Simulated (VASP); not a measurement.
# Hf2Br in VASP: notebook

The runs below take Hf2Br through single point, with PBE.

Everything below comes from runs of VASP 6.6.1. Logs are shortened: lines on timing, memory, paths and dates and some standing lists are left out, and cuts for length are marked.

### 1 The cell of the first run

The structure is tetragonal, space group I4/mmm (No. 139). Conventional cell: a = 4.146 Å, b = 4.146 Å, c = 14.835 Å, α = 90.00°, β = 90.00°, γ = 90.00°. Hf (site symmetry mmm) has 4 Br at 2.90 Å and 8 Hf at 2.93 to 3.33 Å within 3.8 Å. Hf (site symmetry 4mm) has 5 Br at 2.78 to 2.99 Å and 8 Hf at 3.33 to 3.67 Å within 3.7 Å. Within 3.7 Å of Br (site symmetry 4mm) lie 9 Hf at 2.78 to 2.99 Å.

The cell was generated, and may not be a known phase.

### 2 Single point, PBE

File INCAR:

```
SYSTEM = Hf2Br
PREC = Accurate ; ENCUT = 500
EDIFF = 1E-6 ; ISMEAR = 0
SIGMA = 0.2 ; LREAL = .FALSE.
LASPH = .TRUE. ; NELM = 120
ALGO = Normal ; ISIF = 2
LWAVE = .FALSE. ; LCHARG = .TRUE.
GGA = PE ; LELF = .TRUE.
LVHAR = .TRUE. ; NBANDS = 36
GGA_COMPAT = .FALSE.
```

File KPOINTS:

```
regular mesh
0
G
  5 5 5
  0 0 0
```

File POSCAR:

```
Hf2Br
1.0
   -2.0729545582      2.0729545582      7.4174713921
    2.0729545582     -2.0729545582      7.4174713921
    2.0729545582      2.0729545582     -7.4174713921
Hf Br
4 2
Direct
    0.0000000000      0.5000000000      0.5000000000
    0.5000000000      0.0000000000      0.5000000000
    0.3242775890      0.3242775890      0.0000000000
    0.6757224110      0.6757224110      0.0000000000
    0.1366721631      0.1366721631      0.0000000000
    0.8633278369      0.8633278369      0.0000000000
```

Potentials or basis: VASP PAW PBE potentials, release 64 (Hf_pv, Br).

Launch:

```sh
$ cat potpaw_PBE.64/Hf_pv/POTCAR potpaw_PBE.64/Br/POTCAR > POTCAR
$ mpirun -np 1 vasp_std > vasp.out
```

OUTCAR:

```text
SYSTEM = Hf2Br
   PREC = Accurate
   ENCUT = 500
   EDIFF = 1E-6
   ISMEAR = 0
   LREAL = .FALSE.
   LASPH = .TRUE.
   NELM = 120
   ISIF = 2
   GGA = PE

 ion  position               nearest neighbor table
   1  0.000  0.500  0.500-   6 2.90   5 2.90   5 2.90   6 2.90   2 2.93   2 2.93   2 2.93   2 2.93
                             3 3.33   4 3.33   3 3.33   4 3.33
   2  0.500  0.000  0.500-   6 2.90   5 2.90   5 2.90   6 2.90   1 2.93   1 2.93   1 2.93   1 2.93
                             3 3.33   4 3.33   3 3.33   4 3.33
   3  0.324  0.324  0.000-   5 2.78   6 2.99   6 2.99   6 2.99   6 2.99   2 3.33   1 3.33   2 3.33
                             1 3.33   4 3.67   4 3.67   4 3.67   4 3.67
   4  0.676  0.676  0.000-   6 2.78   5 2.99   5 2.99   5 2.99   5 2.99   1 3.33   2 3.33   1 3.33
                             2 3.33   3 3.67   3 3.67   3 3.67   3 3.67
   5  0.137  0.137  0.000-   3 2.78   2 2.90   1 2.90   1 2.90   2 2.90   4 2.99   4 2.99   4 2.99
                             4 2.99
   6  0.863  0.863  0.000-   4 2.78   1 2.90   2 2.90   1 2.90   2 2.90   3 2.99   3 2.99   3 2.99
                             3 2.99

  LATTYP: Found a body centered tetragonal cell.
 ALAT       =     4.1459091164
 C/A-ratio  =     3.5782122492

  Lattice vectors:

 A1 = (  -2.0729545582,   2.0729545582,   7.4174713921)
 A2 = (   2.0729545582,  -2.0729545582,   7.4174713921)
 A3 = (   2.0729545582,   2.0729545582,  -7.4174713921)

Analysis of symmetry for initial positions (statically):
=====================================================================
 Subroutine PRICEL returns:
 Original cell was already a primitive cell.

 Routine SETGRP: Setting up the symmetry group for a
 body centered tetragonal supercell.

 Subroutine GETGRP returns: Found 16 space group operations
 (whereof 16 operations were pure point group operations)
 out of a pool of 16 trial point group operations.

The static configuration has the point symmetry D_4h.

Analysis of symmetry for dynamics (positions and initial velocities):
=====================================================================
 Subroutine PRICEL returns:
 Original cell was already a primitive cell.

 Routine SETGRP: Setting up the symmetry group for a
 body centered tetragonal supercell.

 Subroutine GETGRP returns: Found 16 space group operations
 (whereof 16 operations were pure point group operations)
 out of a pool of 16 trial point group operations.

The dynamic configuration has the point symmetry D_4h.

 Subroutine INISYM returns: Found 16 space group operations
 (whereof 16 operations are pure point group operations),
 and found     1 'primitive' translations

----------------------------------------------------------------------------------------

                                     Primitive cell

  volume of cell :     127.4957

  direct lattice vectors                    reciprocal lattice vectors
    -2.072954558  2.072954558  7.417471392     0.000000000  0.241201621  0.067408416
     2.072954558 -2.072954558  7.417471392     0.241201621  0.000000000  0.067408416
     2.072954558  2.072954558 -7.417471392     0.241201621  0.241201621  0.000000000

  length of vectors
     7.975786046  7.975786046  7.975786046     0.250443839  0.250443839  0.341110604

  position of ions in fractional coordinates (direct lattice)
     0.000000000  0.500000000  0.500000000
     0.500000000  0.000000000  0.500000000
     0.324277589  0.324277589  0.000000000
     0.675722411  0.675722411  0.000000000
     0.136672163  0.136672163  0.000000000
     0.863327837  0.863327837  0.000000000

  ion indices of the primitive-cell ions
   primitive index   ion index
                 1           1
                 2           2
                 3           3
                 4           4
                 5           5
                 6           6

----------------------------------------------------------------------------------------

 KPOINTS: regular mesh

Automatic generation of k-mesh.
 Grid dimensions read from file:
 generate k-points for:    5    5    5

 Generating k-lattice:

  Cartesian coordinates                     Fractional coordinates (reciprocal lattice)
     0.000000000  0.048240324  0.013481683     0.200000000  0.000000000  0.000000000
     0.048240324  0.000000000  0.013481683     0.000000000  0.200000000  0.000000000
     0.048240324  0.048240324  0.000000000     0.000000000  0.000000000  0.200000000

  Length of vectors
     0.050088768  0.050088768  0.068222121

  Shift w.r.t. Gamma in fractional coordinates (k-lattice)
     0.000000000  0.000000000  0.000000000

 Subroutine IBZKPT returns following result:
 ===========================================

 Found     18 irreducible k-points:

 Following reciprocal coordinates:
            Coordinates               Weight
  0.000000  0.000000  0.000000      1.000000
  0.200000 -0.000000  0.000000      8.000000
  0.400000 -0.000000  0.000000      8.000000
  0.200000  0.200000  0.000000      8.000000
  0.400000  0.200000  0.000000     16.000000
 -0.400000  0.200000  0.000000     16.000000
[... 10 lines left out ...]
 -0.400000  0.400000  0.400000      4.000000
 -0.400000 -0.400000  0.400000      2.000000
   k-points           NKPTS =     18   k-points in BZ     NKDIM =     18   number of bands    NBANDS=     36
   number of dos      NEDOS =    301   number of ions     NIONS =      6
   total plane-waves  NPLWV = 216000
   dimension x,y,z NGX =    60 NGY =   60 NGZ =   60
   dimension x,y,z NGXF=   120 NGYF=  120 NGZF=  120
   ions per type =               4   2
   NGX,Y,Z   is equivalent  to a cutoff of  12.51, 12.51, 12.51 a.u.
   NGXF,Y,Z  is equivalent  to a cutoff of  25.01, 25.01, 25.01 a.u.
 SYSTEM =  Hf2Br
   PREC   = accura    normal or accurate (medium, high low for compatibility)
   ISTART =      0    job   : 0-new  1-cont  2-samecut
   ICHARG =      2    charge: 1-file 2-atom 10-const
   ISPIN  =      1    spin polarized calculation?
   LNONCOLLINEAR =      F non collinear calculations
   LSORBIT =      F    spin-orbit coupling
   LASPH  =      T    aspherical Exc in radial PAW
   ENCUT  =  500.0 eV  36.75 Ry    6.06 a.u.  14.54 14.54 14.54*2*pi/ulx,y,z
   NELM   =    120;   NELMIN=  2; NELMDL= -5     # of ELM steps
   EDIFF  = 0.1E-05   stopping-criterion for ELM
   LREAL  =      F    real-space projection
   EDIFFG = 0.1E-04   stopping-criterion for IOM
   NSW    =      0    number of steps for IOM
   IBRION =     -1    ionic relax: 0-MD 1-quasi-New 2-CG
   NFREE  =      0    steps in history (QN), initial steepest desc. (CG)
   ISIF   =      2    stress and relaxation
   ISYM   =      2    0-nonsym 1-usesym 2-fastsym
   POTIM  = 0.5000    time-step for ionic-motion
   TEBEG  =    0.0;   TEEND  =   0.0 temperature during run
   PSTRESS=    0.0 pullay stress
   NELECT =      54.0000    total number of electrons
   NUPDOWN=      -1.0000    fix difference up-down
   EMIN   =  10.00;   EMAX   =-10.00  energy-range for DOS
   EFERMI =   0.00;   METHOD = LEGACY
   ISMEAR =     0;   SIGMA  =   0.20  broadening in eV -4-tet -1-fermi 0-gaus
   EFERMI_NEDOS =   21; number of points for ismear=-14 and -15
   IALGO  =     38    algorithm
   IMIX   =      4    mixing-type and parameters
     AMIX     =   0.40;   BMIX     =  1.00
     AMIX_MAG =   1.60;   BMIX_MAG =  1.00
  volume/ion in A,a.u.               =      21.25       143.40
  Fermi-wavevector in a.u.,A,eV,Ry     =   1.229441  2.323306 20.565540  1.511525
  Thomas-Fermi vector in A             =   2.364328
   LORBIT       =      0    0 simple, 1 ext, 2 COOP (PROOUT), +10 PAW based schemes
   GGA     = PE    functional components
   LHFCALC =     F    Hartree Fock is set to
   AEXX    =    0.0000 exact exchange contribution
   IVDW    =     0    specifies the selected vdW correction
   LEPSILON=     F    determine dielectric tensor
   LRPA    =     F    only Hartree local field effects (RPA)
 non-spin polarized calculation
 Gauss-broadening in eV      SIGMA  =   0.20
  energy-cutoff  :      500.00
  volume of cell :      127.50
 maximum number of plane-waves:      3267
 NGX is ok and might be reduce to    60

 number of electron      54.0000000 magnetization

 Free energy of the ion-electron system (eV)
  ---------------------------------------------------
  ext. energy  EPLUGINS =         0.00000000
  ---------------------------------------------------
  free energy    TOTEN  =       -41.11875031 eV

  energy without entropy =      -41.04976593  energy(sigma->0) =      -41.08425812

 E-fermi :   6.4170     XC(G=0): -11.1404

 val. band max:        6.4110761606   @ k =  -0.4000  -0.4000   0.4000
 cond. band min:       6.4498438497   @ k =   0.4000   0.2000   0.0000
 fundamental gap:      0.0387676891
 Fermi energy:         6.4169941939

 k-point     1 :       0.0000    0.0000    0.0000
  band No.  band energies     occupation
      1     -25.3819      2.00000
      2     -25.3819      2.00000
      3     -25.3374      2.00000
      4     -25.3374      2.00000
      5     -25.1819      2.00000
      6     -25.1681      2.00000
[... 28 lines left out ...]
     35       8.7216      0.00000
     36       9.1493      0.00000

 k-point     2 :       0.2000   -0.0000    0.0000
  band No.  band energies     occupation
      1     -25.3952      2.00000
      2     -25.3764      2.00000
      3     -25.3547      2.00000
      4     -25.3398      2.00000
      5     -25.1798      2.00000
      6     -25.1548      2.00000
[... 28 lines left out ...]
     35       8.4693      0.00000
     36       9.0484      0.00000

 k-point     3 :       0.4000   -0.0000    0.0000
  band No.  band energies     occupation
      1     -25.4065      2.00000
      2     -25.3868      2.00000
      3     -25.3629      2.00000
      4     -25.3484      2.00000
      5     -25.1664      2.00000
      6     -25.1511      2.00000
[... 28 lines left out ...]
     35       8.8134      0.00000
     36       8.8914      0.00000

 k-point     4 :       0.2000    0.2000    0.0000
  band No.  band energies     occupation
      1     -25.3956      2.00000
      2     -25.3803      2.00000
      3     -25.3697      2.00000
      4     -25.3405      2.00000
      5     -25.1803      2.00000
      6     -25.1482      2.00000
[... 28 lines left out ...]
     35       8.9918      0.00000
     36       9.1810      0.00000

 k-point     5 :       0.4000    0.2000    0.0000
  band No.  band energies     occupation
      1     -25.4062      2.00000
      2     -25.3960      2.00000
      3     -25.3642      2.00000
      4     -25.3500      2.00000
      5     -25.1674      2.00000
      6     -25.1543      2.00000
[... 421 lines left out ...]
 k-point    16 :      -0.2000   -0.2000    0.2000
  band No.  band energies     occupation
      1     -25.3834      2.00000
      2     -25.3834      2.00000
      3     -25.3358      2.00000
      4     -25.3358      2.00000
      5     -25.1988      2.00000
      6     -25.1486      2.00000
[... 28 lines left out ...]
     35       9.0136      0.00000
     36       9.0137      0.00000

 k-point    17 :      -0.4000    0.4000    0.4000
  band No.  band energies     occupation
      1     -25.3924      2.00000
      2     -25.3796      2.00000
      3     -25.3539      2.00000
      4     -25.3364      2.00000
      5     -25.1997      2.00000
      6     -25.1350      2.00000
[... 28 lines left out ...]
     35       8.5289      0.00000
     36       8.5624      0.00000

 k-point    18 :      -0.4000   -0.4000    0.4000
  band No.  band energies     occupation
      1     -25.3857      2.00000
      2     -25.3857      2.00000
      3     -25.3333      2.00000
      4     -25.3333      2.00000
      5     -25.2114      2.00000
      6     -25.1317      2.00000
[... 28 lines left out ...]
     35       8.7503      0.00000
     36       8.7507      0.00000

------------------------ aborting loop because EDIFF is reached ----------------------------------------

  FORCE on cell =-STRESS in cart. coord.  units (eV):
  Direction    XX          YY          ZZ          XY          YZ          ZX
  --------------------------------------------------------------------------------------
  -------------------------------------------------------------------------------------
  Total       -0.6416849     -0.6416849     -0.5893752      0.0000000      0.0000000      0.0000000
  in kB       -8.0637482     -8.0637482     -7.4063978      0.0000000      0.0000000      0.0000000
  external PRESSURE =      -7.8446314 kB  Pullay stress =       0.0000000 kB

 VOLUME and BASIS-vectors are now :
 -----------------------------------------------------------------------------
  energy-cutoff  :      500.00
  volume of cell :      127.50
      direct lattice vectors                 reciprocal lattice vectors
    -2.072954558  2.072954558  7.417471392     0.000000000  0.241201621  0.067408416
     2.072954558 -2.072954558  7.417471392     0.241201621  0.000000000  0.067408416
     2.072954558  2.072954558 -7.417471392     0.241201621  0.241201621  0.000000000

 POSITION                                       TOTAL-FORCE (eV/Angst)
 -----------------------------------------------------------------------------------
      2.07295      0.00000      0.00000        -0.000000     -0.000000     -0.000000
      0.00000      2.07295      0.00000        -0.000000     -0.000000     -0.000000
      0.00000      0.00000      4.81064         0.000000      0.000000      0.044876
      0.00000      0.00000     10.02430        -0.000000     -0.000000     -0.044876
      0.00000      0.00000      2.02752        -0.000000     -0.000000     -0.001715
      0.00000      0.00000     12.80742        -0.000000     -0.000000      0.001715
 -----------------------------------------------------------------------------------
    total drift:                               -0.000000     -0.000000      0.000000

  FREE ENERGIE OF THE ION-ELECTRON SYSTEM (eV)
  ---------------------------------------------------
  free  energy   TOTEN  =       -41.1187503071 eV

  energy  without entropy=      -41.0497659332  energy(sigma->0) =      -41.08425812
```

Run time: 4.9 min. Hardware: 1 thread of Intel Xeon 8481C, shared host; peak memory 0.46 GiB.

What came out:

- Free energy: -41.1188 eV
- Pressure: -0.8 GPa
- Largest force: 0.045 eV/Å
- Band gap on the k mesh: zero (bands 27 and 28 overlap by 1.76 eV)

Forces on the atoms (eV/Å):
```
Hf   0.000  0.000  0.000
Hf   0.000  0.000  0.000
Hf   0.000  0.000  0.045
Hf   0.000  0.000 -0.045
Br   0.000  0.000 -0.002
Br   0.000  0.000  0.002
```

Caveat: spin-orbit coupling is left out, which moves the levels of the heavy elements.

(Continued in part 2 of 2.)

The gap in the log of VASP goes by the Fermi energy; the results here count the filled bands.